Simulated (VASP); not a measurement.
# W (Im-3m) in VASP: single point with r2SCAN+rVV10

Aim: the single point of W with r2SCAN+rVV10.

Everything below comes from runs of VASP 6.6.1. Logs are shortened: lines on timing, memory, paths and dates and some standing lists are left out, and cuts for length are marked.

### 1 The cell of the first run

The structure is cubic, space group Im-3m (No. 229). The conventional cell has a = 3.161 Å, b = 3.161 Å, c = 3.161 Å, α = 90.00°, β = 90.00°, γ = 90.00°. Within 3.6 Å of W (site symmetry m-3m) lie 14 W at 2.74 to 3.16 Å.

### 2 Single point, r2SCAN+rVV10

Input file POSCAR:

```
W
1.0
   -1.5803220128      1.5803220128      1.5803220128
    1.5803220128     -1.5803220128      1.5803220128
    1.5803220128      1.5803220128     -1.5803220128
W
1
Direct
    0.0000000000      0.0000000000      0.0000000000
```

Input file INCAR.step1:

```
SYSTEM = W
PREC = Accurate
ENCUT = 550
ISMEAR = 0
SIGMA = 0.1
LREAL = .False.
LASPH = .True.
NELM = 120
NBANDS = 13
GGA = PE
ALGO = Normal
EDIFF = 1E-5
LWAVE = .True.
LCHARG = .False.
GGA_COMPAT = .False.
```

Input file INCAR.step2:

```
SYSTEM = W
PREC = Accurate
ENCUT = 550
EDIFF = 1E-6
ISMEAR = 0
SIGMA = 0.1
LREAL = .False.
LASPH = .True.
NELM = 120
ALGO = Normal
ISIF = 2
LWAVE = .False.
LCHARG = .False.
METAGGA = R2SCAN
LMIXTAU = .True.
LUSE_VDW = .True.
IVDW_NL = 2
BPARAM = 11.95
CPARAM = 0.0093
NBANDS = 13
ISTART = 1
GGA_COMPAT = .False.
```

Input file KPOINTS:

```
Automatic mesh
0
Gamma
  18 18 18
  0 0 0
```

Potentials or basis: VASP PAW PBE potentials, release 64 (W_sv).

Run with:

```bash
> cat potpaw_PBE.64/W_sv/POTCAR > POTCAR
> cp INCAR.step1 INCAR
> mpirun -np 1 vasp_std > vasp.out
> cp INCAR.step2 INCAR
> mpirun -np 1 vasp_std > vasp.out
```

OUTCAR:

```text
SYSTEM = W
   PREC = Accurate
   ENCUT = 550
   EDIFF = 1E-6
   ISMEAR = 0
   LREAL = .False.
   LASPH = .True.
   NELM = 120
   ISIF = 2
   METAGGA = R2SCAN
   IVDW_NL = 2
   BPARAM = 11.95
   ISTART = 1

 ion  position               nearest neighbor table
   1  0.000  0.000  0.000-

  LATTYP: Found a body centered cubic cell.
 ALAT       =     3.1606440256

  Lattice vectors:

 A1 = (  -1.5803220128,   1.5803220128,   1.5803220128)
 A2 = (   1.5803220128,  -1.5803220128,   1.5803220128)
 A3 = (   1.5803220128,   1.5803220128,  -1.5803220128)

Analysis of symmetry for initial positions (statically):
=====================================================================
 Subroutine PRICEL returns:
 Original cell was already a primitive cell.

 Routine SETGRP: Setting up the symmetry group for a
 body centered cubic supercell.

 Subroutine GETGRP returns: Found 48 space group operations
 (whereof 48 operations were pure point group operations)
 out of a pool of 48 trial point group operations.

The static configuration has the point symmetry O_h .

Analysis of symmetry for dynamics (positions and initial velocities):
=====================================================================
 Subroutine PRICEL returns:
 Original cell was already a primitive cell.

 Routine SETGRP: Setting up the symmetry group for a
 body centered cubic supercell.

 Subroutine GETGRP returns: Found 48 space group operations
 (whereof 48 operations were pure point group operations)
 out of a pool of 48 trial point group operations.

The dynamic configuration has the point symmetry O_h .

 Subroutine INISYM returns: Found 48 space group operations
 (whereof 48 operations are pure point group operations),
 and found     1 'primitive' translations

----------------------------------------------------------------------------------------

                                     Primitive cell

  volume of cell :      15.7869

  direct lattice vectors                    reciprocal lattice vectors
    -1.580322013  1.580322013  1.580322013     0.000000000  0.316391214  0.316391214
     1.580322013 -1.580322013  1.580322013     0.316391214  0.000000000  0.316391214
     1.580322013  1.580322013 -1.580322013     0.316391214  0.316391214  0.000000000

  length of vectors
     2.737198018  2.737198018  2.737198018     0.447444746  0.447444746  0.447444746

  position of ions in fractional coordinates (direct lattice)
     0.000000000  0.000000000  0.000000000

  ion indices of the primitive-cell ions
   primitive index   ion index
                 1           1

----------------------------------------------------------------------------------------

 KPOINTS: Automatic mesh

Automatic generation of k-mesh.
 Grid dimensions read from file:
 generate k-points for:   18   18   18

 Generating k-lattice:

  Cartesian coordinates                     Fractional coordinates (reciprocal lattice)
     0.000000000  0.017577290  0.017577290     0.055555556  0.000000000  0.000000000
     0.017577290  0.000000000  0.017577290     0.000000000  0.055555556  0.000000000
     0.017577290  0.017577290  0.000000000     0.000000000  0.000000000  0.055555556

  Length of vectors
     0.024858041  0.024858041  0.024858041

  Shift w.r.t. Gamma in fractional coordinates (k-lattice)
     0.000000000  0.000000000  0.000000000

 Subroutine IBZKPT returns following result:
 ===========================================

 Found    195 irreducible k-points:

 Following reciprocal coordinates:
            Coordinates               Weight
  0.000000  0.000000  0.000000      1.000000
  0.055556  0.000000  0.000000     12.000000
  0.111111  0.000000  0.000000     12.000000
  0.166667  0.000000  0.000000     12.000000
  0.222222  0.000000  0.000000     12.000000
  0.277778  0.000000  0.000000     12.000000
[... 16 lines left out ...]
  0.333333  0.111111  0.000000     48.000000
  0.388889  0.111111  0.000000     48.000000
 [... further k-points ...]
   k-points           NKPTS =    195   k-points in BZ     NKDIM =    195   number of bands    NBANDS=     13
   number of dos      NEDOS =    301   number of ions     NIONS =      1
   total plane-waves  NPLWV =  13824
   dimension x,y,z NGX =    24 NGY =   24 NGZ =   24
   dimension x,y,z NGXF=    48 NGYF=   48 NGZF=   48
   ions per type =               1
   NGX,Y,Z   is equivalent  to a cutoff of  14.58, 14.58, 14.58 a.u.
   NGXF,Y,Z  is equivalent  to a cutoff of  29.15, 29.15, 29.15 a.u.
 SYSTEM =  W
   PREC   = accura    normal or accurate (medium, high low for compatibility)
   ISTART =      1    job   : 0-new  1-cont  2-samecut
   ICHARG =      0    charge: 1-file 2-atom 10-const
   ISPIN  =      1    spin polarized calculation?
   LNONCOLLINEAR =      F non collinear calculations
   LSORBIT =      F    spin-orbit coupling
   LASPH  =      T    aspherical Exc in radial PAW
   ENCUT  =  550.0 eV  40.42 Ry    6.36 a.u.   5.23  5.23  5.23*2*pi/ulx,y,z
   NELM   =    120;   NELMIN=  2; NELMDL=  0     # of ELM steps
   EDIFF  = 0.1E-05   stopping-criterion for ELM
   LREAL  =      F    real-space projection
   EDIFFG = 0.1E-04   stopping-criterion for IOM
   NSW    =      0    number of steps for IOM
   IBRION =     -1    ionic relax: 0-MD 1-quasi-New 2-CG
   NFREE  =      0    steps in history (QN), initial steepest desc. (CG)
   ISIF   =      2    stress and relaxation
   ISYM   =      2    0-nonsym 1-usesym 2-fastsym
   POTIM  = 0.5000    time-step for ionic-motion
   TEBEG  =    0.0;   TEEND  =   0.0 temperature during run
   PSTRESS=    0.0 pullay stress
   NELECT =      14.0000    total number of electrons
   NUPDOWN=      -1.0000    fix difference up-down
   EMIN   =  10.00;   EMAX   =-10.00  energy-range for DOS
   EFERMI =   0.00;   METHOD = LEGACY
   ISMEAR =     0;   SIGMA  =   0.10  broadening in eV -4-tet -1-fermi 0-gaus
   EFERMI_NEDOS =   21; number of points for ismear=-14 and -15
   IALGO  =     38    algorithm
   IMIX   =      4    mixing-type and parameters
     AMIX     =   0.40;   BMIX     =  1.00
     AMIX_MAG =   1.60;   BMIX_MAG =  1.00
  volume/ion in A,a.u.               =      15.79       106.54
  Fermi-wavevector in a.u.,A,eV,Ry     =   1.572843  2.972241 33.658552  2.473834
  Thomas-Fermi vector in A             =   2.674216
   LORBIT       =      0    0 simple, 1 ext, 2 COOP (PROOUT), +10 PAW based schemes
   METAGGA = R2SCAN    functional components
   LHFCALC =     F    Hartree Fock is set to
   AEXX    =    0.0000 exact exchange contribution
   IVDW_NL    =     2    kernel type
   BPARAM     =11.9500
   IVDW    =     0    specifies the selected vdW correction
   LEPSILON=     F    determine dielectric tensor
   LRPA    =     F    only Hartree local field effects (RPA)
 non-spin polarized calculation
 Gauss-broadening in eV      SIGMA  =   0.10
  energy-cutoff  :      550.00
  volume of cell :       15.79
 maximum number of plane-waves:       476
 NGX is ok and might be reduce to    24

 number of electron      14.0000001 magnetization

 Free energy of the ion-electron system (eV)
  ---------------------------------------------------
  ext. energy  EPLUGINS =         0.00000000
  ---------------------------------------------------
  free energy    TOTEN  =       -51.13443396 eV

  energy without entropy =      -51.13088351  energy(sigma->0) =      -51.13265873

 E-fermi :  11.3346     XC(G=0): -15.0039

 val. band max:       11.3277852801   @ k =  -0.1667   0.1667   0.0556
 cond. band min:      11.3479059612   @ k =  -0.3889   0.3889   0.2778
 fundamental gap:      0.0201206811
 Fermi energy:        11.3345691772

 k-point     1 :       0.0000    0.0000    0.0000
  band No.  band energies     occupation
      1     -64.7441      2.00000
      2     -27.5982      2.00000
      3     -27.5982      2.00000
      4     -27.5982      2.00000
      5       1.1732      2.00000
      6      10.0567      2.00000
      7      10.0567      2.00000
      8      10.0567      2.00000
      9      13.9186      0.00000
     10      13.9186      0.00000
     11      26.5946      0.00000
     12      26.5946      0.00000
     13      26.5946      0.00000

 k-point     2 :       0.0556    0.0000    0.0000
  band No.  band energies     occupation
      1     -64.7395      2.00000
      2     -27.6439      2.00000
      3     -27.6123      2.00000
      4     -27.5984      2.00000
      5       1.3307      2.00000
      6       9.9590      2.00000
      7      10.0338      2.00000
      8      10.2079      2.00000
      9      13.7584      0.00000
     10      13.9178      0.00000
     11      26.7298      0.00000
     12      26.8629      0.00000
     13      26.9800      0.00000

 k-point     3 :       0.1111    0.0000    0.0000
  band No.  band energies     occupation
      1     -64.7262      2.00000
      2     -27.7739      2.00000
      3     -27.6526      2.00000
      4     -27.5991      2.00000
      5       1.7853      2.00000
      6       9.6895      2.00000
      7       9.9379      2.00000
      8      10.6564      2.00000
      9      13.4132      0.00000
     10      13.9235      0.00000
     11      27.0677      0.00000
     12      27.6426      0.00000
     13      27.9568      0.00000
[... 305 lines left out ...]
 k-point    23 :       0.3333    0.1111    0.0000
  band No.  band energies     occupation
      1     -64.6024      2.00000
      2     -28.8106      2.00000
      3     -28.0390      2.00000
      4     -27.6661      2.00000
      5       5.1983      2.00000
      6       7.8803      2.00000
      7       9.8858      2.00000
      8      13.4973      0.00000
      9      14.8059      0.00000
     10      16.9431      0.00000
     11      24.0388      0.00000
     12      25.3829      0.00000
     13      30.0584      0.00000

 k-point    24 :       0.3889    0.1111    0.0000
  band No.  band energies     occupation
      1     -64.5897      2.00000
      2     -28.9060      2.00000
      3     -28.0858      2.00000
      4     -27.6677      2.00000
      5       5.2006      2.00000
      6       7.7287      2.00000
      7      10.6241      2.00000
      8      13.6057      0.00000
      9      15.0219      0.00000
     10      18.0235      0.00000
     11      22.9189      0.00000
     12      24.5490      0.00000
     13      28.9929      0.00000

 [... further k-points ...]

------------------------ aborting loop because EDIFF is reached ----------------------------------------

  FORCE on cell =-STRESS in cart. coord.  units (eV):
  Direction    XX          YY          ZZ          XY          YZ          ZX
  --------------------------------------------------------------------------------------
  -------------------------------------------------------------------------------------
  Total        0.2026142      0.2026142      0.2026142      0.0000000      0.0000000     -0.0000000
  in kB       20.5628688     20.5628688     20.5628688      0.0000000      0.0000000     -0.0000000
  external PRESSURE =      20.5628688 kB  Pullay stress =       0.0000000 kB

 VOLUME and BASIS-vectors are now :
 -----------------------------------------------------------------------------
  energy-cutoff  :      550.00
  volume of cell :       15.79
      direct lattice vectors                 reciprocal lattice vectors
    -1.580322013  1.580322013  1.580322013     0.000000000  0.316391214  0.316391214
     1.580322013 -1.580322013  1.580322013     0.316391214  0.000000000  0.316391214
     1.580322013  1.580322013 -1.580322013     0.316391214  0.316391214  0.000000000

 POSITION                                       TOTAL-FORCE (eV/Angst)
 -----------------------------------------------------------------------------------
      0.00000      0.00000      0.00000        -0.000000      0.000000     -0.000000
 -----------------------------------------------------------------------------------
    total drift:                                0.000000      0.000000      0.000000

  FREE ENERGIE OF THE ION-ELECTRON SYSTEM (eV)
  ---------------------------------------------------
  free  energy   TOTEN  =       -51.1344339565 eV

  energy  without entropy=      -51.1308835083  energy(sigma->0) =      -51.13265873
```

It took 82 s on 1 thread of Intel Xeon 8481C, shared host; peak memory 0.24 GiB.

What came out:

```
Free energy            : -51.1344 eV
Pressure               : 2.1 GPa
Band gap on the k mesh : zero (bands 7 and 8 overlap by 6.67 eV)
```

Levels at points of the mesh, in eV from the Fermi level:
| k point | band 5 | band 6 | band 7 | band 8 | band 9 | band 10 |
| --- | --- | --- | --- | --- | --- | --- |
| (0.00, 0.00, 0.00) | -10.16 | -1.28 | -1.28 | -1.28 | 2.58 | 2.58 |
| (0.50, 0.00, 0.00) | -6.59 | -3.76 | 0.54 | 2.43 | 3.49 | 6.40 |
| (0.50, 0.50, 0.50) | -6.06 | -6.06 | 5.39 | 5.39 | 5.39 | 8.57 |

Caveat: the PAW data sets were made with another functional, which shifts forces and pressure a little; spin-orbit coupling is left out, which moves the levels of the heavy elements.

The gap in the log of VASP goes by the Fermi energy; the results here count the filled bands.